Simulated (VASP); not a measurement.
Sb:

```
Sb
1.0
     3.57840    0.00000    0.00000
    -1.78920    3.09898    0.00000
     0.00000    0.00000   11.54104
Sb
4
Direct
  0.00000 0.00000 0.00000
  0.00000 0.00000 0.50000
  0.33333 0.66667 0.75000
  0.66667 0.33333 0.25000
```

This isn't the form of Sb at room conditions, which is rhombohedral.

```yaml
Program: VASP 6.6.1
Task: relaxation of cell and atoms
Functional: r2SCAN
Potentials_or_basis: VASP PAW PBE potentials, release 64 (Sb)
Cutoff: 600 eV
k_mesh: 6 × 6 × 2
Occupations: gaussian, width 0.1 eV
Spin: no spin polarisation
```

At the start: pressure -7.2 GPa; volume 32.00 Å³/atom.

How do energy, volume and symmetry change on relaxing?

Over 6 steps the energy falls by 145.1 meV/atom and the volume is 27.10 Å³/atom (-15.3 %); space group P6_3/mmc (No. 194, to 0.1 Å) before and after.

Step by step:
```
step  energy change (eV)  largest force (eV/Å)  pressure (GPa)  volume (Å³)
   1              0.0000                0.0000           -7.22       127.98
   2             -0.5193                0.0000            3.51       103.05
   3             -0.5648                0.0000            0.36       107.69
   4             -0.5798                0.0000            0.24       107.83
   5             -0.5802                0.0000            0.24       107.81
   6             -0.5805                0.0000           -0.11       108.41
```

Final structure:
```xyz
4
Lattice="3.3314 0.0000 0.0000 -1.6657 2.8851 0.0000 0.0000 0.0000 11.2791" Properties=species:S:1:pos:R:3 pbc="T T T"
Sb    3.3314    0.0000    0.0000
Sb    1.6657    2.8851    5.6395
Sb    0.0000    1.9234    8.4593
Sb    1.6657    0.9617    2.8198
```

Caveat: the volume moved by over 15 % at a fixed basis, so the end points are rough; the PAW data sets were made with another functional, which shifts forces and pressure a little.

Timing: the r2SCAN cell relaxation behind this (4 atoms in its input) took 5.9 min (wall time) on one MPI rank of Intel Xeon 6975P-C (Granite Rapids). Launch command: `mpirun -np 1 vasp_std > vasp.out`. The host was shared, so the time is rough.
